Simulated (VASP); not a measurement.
# CCl in VASP: notebook

The runs below take CCl through single point, with PBE+D3(BJ).

Program: VASP 6.6.1. These are calculated values, not measurements. Logs are shortened: lines on timing, memory, paths and dates and some standing lists are left out, and cuts for length are marked.

**1. The cell of the first run**

The cell holds a slab with vacuum, 4 atoms: a = 2.895 Å, b = 2.895 Å, c = 32.000 Å, α = 90.00°, β = 90.00°, γ = 120.00°.

**2. Single point, PBE+D3(BJ)**

The input, INCAR:

```
PREC = Accurate
ENCUT = 520
EDIFF = 1E-6
ISMEAR = 0
SIGMA = 0.02
LREAL = F
LASPH = T
NELM = 100
ALGO = Normal
ISIF = 2
LWAVE = F
LCHARG = F
LDIPOL = T
IDIPOL = 3
DIPOL = 0.5 0.5 0.500
GGA = PE
IVDW = 12
NBANDS = 19
```

The input, KPOINTS:

```
regular mesh
0
Gamma
  12 12 1
```

The input, POSCAR:

```
CCl
1.0
    2.8949532147      0.0000000000      0.0000000000
   -1.4474766074      2.5071030267      0.0000000000
    0.0000000000      0.0000000000     32.0000000000
C Cl
2 2
Direct
    0.3333333333      0.6666666667      0.5079046376
    0.6666666667      0.3333333333      0.4920953624
    0.3333333333      0.6666666667      0.5626018327
    0.6666666667      0.3333333333      0.4373981673
```

Potentials or basis: VASP PAW PBE potentials, release 64 (C, Cl).

The run is started by

```sh
cat potpaw_PBE.64/C/POTCAR potpaw_PBE.64/Cl/POTCAR > POTCAR
mpirun -np 1 vasp_std > vasp.out
```

OUTCAR:

```text
PREC = Accurate
   ENCUT = 520
   EDIFF = 1E-6
   ISMEAR = 0
   LREAL = F
   LASPH = T
   NELM = 100
   ISIF = 2
   GGA = PE
   IVDW = 12
 IVDW          = 12

 ion  position               nearest neighbor table
   1  0.333  0.667  0.508-   2 1.75   2 1.75   2 1.75   3 1.75
   2  0.667  0.333  0.492-   1 1.75   1 1.75   1 1.75   4 1.75
   3  0.333  0.667  0.563-   1 1.75
   4  0.667  0.333  0.437-   2 1.75

  LATTYP: Found a hexagonal cell.
 ALAT       =     2.8949532147
 C/A-ratio  =    11.0537192233

  Lattice vectors:

 A1 = (   2.8949532147,   0.0000000000,   0.0000000000)
 A2 = (  -1.4474766074,   2.5071030267,   0.0000000000)
 A3 = (   0.0000000000,   0.0000000000,  32.0000000000)

Analysis of symmetry for initial positions (statically):
=====================================================================
 Subroutine PRICEL returns:
 Original cell was already a primitive cell.

 Routine SETGRP: Setting up the symmetry group for a
 hexagonal supercell.

 Subroutine GETGRP returns: Found 12 space group operations
 (whereof 12 operations were pure point group operations)
 out of a pool of 24 trial point group operations.

The static configuration has the point symmetry D_3d.

Analysis of symmetry for dynamics (positions and initial velocities):
=====================================================================
 Subroutine PRICEL returns:
 Original cell was already a primitive cell.

 Routine SETGRP: Setting up the symmetry group for a
 hexagonal supercell.

 Subroutine GETGRP returns: Found 12 space group operations
 (whereof 12 operations were pure point group operations)
 out of a pool of 24 trial point group operations.

The dynamic configuration has the point symmetry D_3d.

 Subroutine INISYM returns: Found 12 space group operations
 (whereof 12 operations are pure point group operations),
 and found     1 'primitive' translations

----------------------------------------------------------------------------------------

                                     Primitive cell

  volume of cell :     232.2543

  direct lattice vectors                    reciprocal lattice vectors
     2.894953215  0.000000000  0.000000000     0.345428726  0.199433368  0.000000000
    -1.447476607  2.507103027  0.000000000     0.000000000  0.398866736  0.000000000
     0.000000000  0.000000000 32.000000000     0.000000000  0.000000000  0.031250000

  length of vectors
     2.894953215  2.894953215 32.000000000     0.398866736  0.398866736  0.031250000

[... 86 lines left out ...]
   POTIM  = 0.5000    time-step for ionic-motion
   TEBEG  =    0.0;   TEEND  =   0.0 temperature during run
   PSTRESS=    0.0 pullay stress
   NELECT =      22.0000    total number of electrons
   NUPDOWN=      -1.0000    fix difference up-down
   EMIN   =  10.00;   EMAX   =-10.00  energy-range for DOS
   EFERMI =   0.00;   METHOD = LEGACY
   ISMEAR =     0;   SIGMA  =   0.02  broadening in eV -4-tet -1-fermi 0-gaus
   EFERMI_NEDOS =   21; number of points for ismear=-14 and -15
   IALGO  =     38    algorithm
   IMIX   =      4    mixing-type and parameters
     AMIX     =   0.40;   BMIX     =  1.00
     AMIX_MAG =   1.60;   BMIX_MAG =  1.00
  volume/ion in A,a.u.               =      58.06       391.83
  Fermi-wavevector in a.u.,A,eV,Ry     =   0.746267  1.410241  7.577290  0.556915
  Thomas-Fermi vector in A             =   1.842049
   LORBIT       =      0    0 simple, 1 ext, 2 COOP (PROOUT), +10 PAW based schemes
   GGA     = PE    functional components
   LHFCALC =     F    Hartree Fock is set to
   AEXX    =    0.0000 exact exchange contribution
   IVDW    =    12    specifies the selected vdW correction
   LEPSILON=     F    determine dielectric tensor
   LRPA    =     F    only Hartree local field effects (RPA)
 non-spin polarized calculation
 Gauss-broadening in eV      SIGMA  =   0.02
  energy-cutoff  :      520.00
  volume of cell :      232.25
 maximum number of plane-waves:      6347
 NGX is ok and might be reduce to    24
   NGX = 11   NGY = 11   NGZ =119

 dipolmoment           0.000000      0.000000      0.000000 electrons x Angstroem

 number of electron      22.0000000 magnetization

 dipolmoment           0.000000      0.000000     -0.000000 electrons x Angstroem

 Free energy of the ion-electron system (eV)
  ---------------------------------------------------
  ext. energy  EPLUGINS =         0.00000000
  ---------------------------------------------------
  free energy    TOTEN  =       -19.18678479 eV

  energy without entropy =      -19.18678479  energy(sigma->0) =      -19.18678479

 E-fermi :  -1.4791     XC(G=0):  -2.6090

 val. band max:       -1.6185443359   @ k =   0.0000   0.0000   0.0000
 cond. band min:      -0.0800636588   @ k =   0.0000   0.0000   0.0000
 fundamental gap:      1.5384806771
 Fermi energy:        -1.4791453369

 k-point     1 :       0.0000    0.0000    0.0000
  band No.  band energies     occupation
      1     -21.7037      2.00000
      2     -20.1572      2.00000
      3     -16.5971      2.00000
      4     -11.2446      2.00000
      5      -7.5410      2.00000
      6      -5.9639      2.00000
[... 395 lines left out ...]
      6      -8.5865      2.00000
[... 11 lines left out ...]
     18       7.7891      0.00000
     19       7.7891      0.00000

------------------------ aborting loop because EDIFF is reached ----------------------------------------

 vacuum level on the upper side and lower side of the slab       (xc-potential included)        -0.008        -0.008

 Edisp (eV)   -0.64775

 E8    (eV) :    -0.2194

  FORCE on cell =-STRESS in cart. coord.  units (eV):
  Direction    XX          YY          ZZ          XY          YZ          ZX
  --------------------------------------------------------------------------------------
  -------------------------------------------------------------------------------------
  Total      -0.04646    -0.04646    -0.42943     0.00000    -0.00000    -0.00000
  in kB      -0.32050    -0.32050    -2.96238     0.00000    -0.00000    -0.00000
  external pressure =       -1.20 kB  Pullay stress =        0.00 kB

 VOLUME and BASIS-vectors are now :
 -----------------------------------------------------------------------------
  energy-cutoff  :      520.00
  volume of cell :      232.25
      direct lattice vectors                 reciprocal lattice vectors
     2.894953215  0.000000000  0.000000000     0.345428726  0.199433368  0.000000000
    -1.447476607  2.507103027  0.000000000     0.000000000  0.398866736  0.000000000
     0.000000000  0.000000000 32.000000000     0.000000000  0.000000000  0.031250000

 POSITION                                       TOTAL-FORCE (eV/Angst)
 -----------------------------------------------------------------------------------
     -0.00000      1.67140     16.25295         0.000000      0.000000      0.098850
      1.44748      0.83570     15.74705        -0.000000      0.000000     -0.098850
     -0.00000      1.67140     18.00326         0.000000      0.000000     -0.111434
      1.44748      0.83570     13.99674        -0.000000     -0.000000      0.111434
 -----------------------------------------------------------------------------------
    total drift:                                0.000000      0.000000     -0.000000

  FREE ENERGIE OF THE ION-ELECTRON SYSTEM (eV)
  ---------------------------------------------------
  free  energy   TOTEN  =       -19.8345347372 eV

  energy  without entropy=      -19.8345347372  energy(sigma->0) =      -19.83453474

 vacuum level on the upper side and lower side of the slab         2.226         2.226
```

OSZICAR:

```text
N       E                     dE             d eps       ncg     rms          rms(c)
DAV:   1     0.202682535050E+03    0.20268E+03   -0.78133E+03   722   0.858E+02
DAV:   2     0.958900102244E+01   -0.19309E+03   -0.17807E+03  1134   0.179E+02
DAV:   3    -0.189097479275E+02   -0.28499E+02   -0.28359E+02   927   0.852E+01
[... 14 lines left out ...]
DAV:  18    -0.191867767034E+02   -0.87233E-05   -0.23633E-07   839   0.173E-03    0.502E-04
DAV:  19    -0.191867817261E+02   -0.50227E-05   -0.17123E-07   750   0.131E-03    0.195E-04
DAV:  20    -0.191867830936E+02   -0.13675E-05   -0.22643E-08   824   0.507E-04    0.875E-05
DAV:  21    -0.191867843702E+02   -0.12766E-05   -0.26705E-08   777   0.467E-04    0.148E-04
DAV:  22    -0.191867847899E+02   -0.41977E-06   -0.32201E-09   796   0.209E-04
   1 F= -.19834535E+02 E0= -.19834535E+02  d E =-.125026E-24
```

Run time: 1.9 min. Hardware: 1 thread of Intel Xeon Platinum 8488C (Sapphire Rapids), shared host; peak memory 0.39 GiB.

What came out:

* Free energy: -19.8345 eV
* Largest force: 0.111 eV/Å
* Band gap on the k mesh: 1.54 eV
* Dispersion energy per atom: -0.162 eV

Forces on the atoms (eV/Å):
```
C    0.000  0.000  0.099
C    0.000  0.000 -0.099
Cl   0.000  0.000 -0.111
Cl   0.000  0.000  0.111
```

**3. Single point, PBE+D3(BJ)**

The input, INCAR:

```
PREC = Accurate ; ENCUT = 520
EDIFF = 1E-6 ; ISMEAR = 0
SIGMA = 0.02 ; LREAL = False
LASPH = True ; NELM = 100
ALGO = Normal ; ISIF = 2
LWAVE = False ; LCHARG = False
LDIPOL = True ; IDIPOL = 3
DIPOL = 0.5 0.5 0.500 ; GGA = PE
IVDW = 12 ; NBANDS = 19
```

The input, KPOINTS:

```
Automatic mesh
0
Gamma
  12 12 1
```

POSCAR is that of step 2.

Potentials or basis: VASP PAW PBE potentials, release 64 (C, Cl).

The run is started by

```sh
cat potpaw_PBE.64/C/POTCAR potpaw_PBE.64/Cl/POTCAR > POTCAR
mpirun -np 1 vasp_std > vasp.out
```

OUTCAR:

```text
PREC = Accurate
   ENCUT = 520
   EDIFF = 1E-6
   ISMEAR = 0
   LREAL = False
   LASPH = True
   NELM = 100
   ISIF = 2
   GGA = PE
   IVDW = 12
 IVDW          = 12

 ion  position               nearest neighbor table
   1  0.333  0.667  0.508-   2 1.75   2 1.75   2 1.75   3 1.75
   2  0.667  0.333  0.492-   1 1.75   1 1.75   1 1.75   4 1.75
   3  0.333  0.667  0.563-   1 1.75
   4  0.667  0.333  0.437-   2 1.75

  LATTYP: Found a hexagonal cell.
 ALAT       =     2.8949532147
 C/A-ratio  =    11.0537192233

  Lattice vectors:

 A1 = (   2.8949532147,   0.0000000000,   0.0000000000)
 A2 = (  -1.4474766074,   2.5071030267,   0.0000000000)
 A3 = (   0.0000000000,   0.0000000000,  32.0000000000)

Analysis of symmetry for initial positions (statically):
=====================================================================
 Subroutine PRICEL returns:
 Original cell was already a primitive cell.

 Routine SETGRP: Setting up the symmetry group for a
 hexagonal supercell.

 Subroutine GETGRP returns: Found 12 space group operations
 (whereof 12 operations were pure point group operations)
 out of a pool of 24 trial point group operations.

[... 170 lines left out ...]
 Fermi energy:        -1.4791453369

 k-point     1 :       0.0000    0.0000    0.0000
  band No.  band energies     occupation
      1     -21.7037      2.00000
      2     -20.1572      2.00000
      3     -16.5971      2.00000
      4     -11.2446      2.00000
      5      -7.5410      2.00000
      6      -5.9639      2.00000
[... 395 lines left out ...]
      6      -8.5865      2.00000
[... 11 lines left out ...]
     18       7.7891      0.00000
     19       7.7891      0.00000

------------------------ aborting loop because EDIFF is reached ----------------------------------------

 vacuum level on the upper side and lower side of the slab       (xc-potential included)        -0.008        -0.008

 Edisp (eV)   -0.64775

 E8    (eV) :    -0.2194

  FORCE on cell =-STRESS in cart. coord.  units (eV):
  Direction    XX          YY          ZZ          XY          YZ          ZX
  --------------------------------------------------------------------------------------
  -------------------------------------------------------------------------------------
  Total      -0.04646    -0.04646    -0.42943     0.00000    -0.00000    -0.00000
  in kB      -0.32050    -0.32050    -2.96238     0.00000    -0.00000    -0.00000
  external pressure =       -1.20 kB  Pullay stress =        0.00 kB

 VOLUME and BASIS-vectors are now :
 -----------------------------------------------------------------------------
  energy-cutoff  :      520.00
  volume of cell :      232.25
      direct lattice vectors                 reciprocal lattice vectors
     2.894953215  0.000000000  0.000000000     0.345428726  0.199433368  0.000000000
    -1.447476607  2.507103027  0.000000000     0.000000000  0.398866736  0.000000000
     0.000000000  0.000000000 32.000000000     0.000000000  0.000000000  0.031250000

 POSITION                                       TOTAL-FORCE (eV/Angst)
 -----------------------------------------------------------------------------------
     -0.00000      1.67140     16.25295         0.000000      0.000000      0.098850
      1.44748      0.83570     15.74705        -0.000000      0.000000     -0.098850
     -0.00000      1.67140     18.00326         0.000000      0.000000     -0.111434
      1.44748      0.83570     13.99674        -0.000000     -0.000000      0.111434
 -----------------------------------------------------------------------------------
    total drift:                                0.000000      0.000000     -0.000000

  FREE ENERGIE OF THE ION-ELECTRON SYSTEM (eV)
  ---------------------------------------------------
  free  energy   TOTEN  =       -19.8345347372 eV

  energy  without entropy=      -19.8345347372  energy(sigma->0) =      -19.83453474

 vacuum level on the upper side and lower side of the slab         2.226         2.226
```

OSZICAR:

```text
N       E                     dE             d eps       ncg     rms          rms(c)
DAV:   1     0.202682535050E+03    0.20268E+03   -0.78133E+03   722   0.858E+02
DAV:   2     0.958900102244E+01   -0.19309E+03   -0.17807E+03  1134   0.179E+02
DAV:   3    -0.189097479275E+02   -0.28499E+02   -0.28359E+02   927   0.852E+01
[... 14 lines left out ...]
DAV:  18    -0.191867767034E+02   -0.87233E-05   -0.23633E-07   839   0.173E-03    0.502E-04
DAV:  19    -0.191867817261E+02   -0.50227E-05   -0.17123E-07   750   0.131E-03    0.195E-04
DAV:  20    -0.191867830936E+02   -0.13675E-05   -0.22643E-08   824   0.507E-04    0.875E-05
DAV:  21    -0.191867843702E+02   -0.12766E-05   -0.26705E-08   777   0.467E-04    0.148E-04
DAV:  22    -0.191867847899E+02   -0.41977E-06   -0.32201E-09   796   0.209E-04
   1 F= -.19834535E+02 E0= -.19834535E+02  d E =-.125026E-24
```

It took 1.9 min on 1 thread of Intel Xeon Platinum 8488C (Sapphire Rapids), shared host; peak memory 0.39 GiB.

Results:

* Free energy: -19.8345 eV
* Largest force: 0.111 eV/Å
* Band gap on the k mesh: 1.54 eV
* Dispersion energy per atom: -0.162 eV

Forces in eV/Å, atoms in the order of the input:
```
C    0.000  0.000  0.099
C    0.000  0.000 -0.099
Cl   0.000  0.000 -0.111
Cl   0.000  0.000  0.111
```
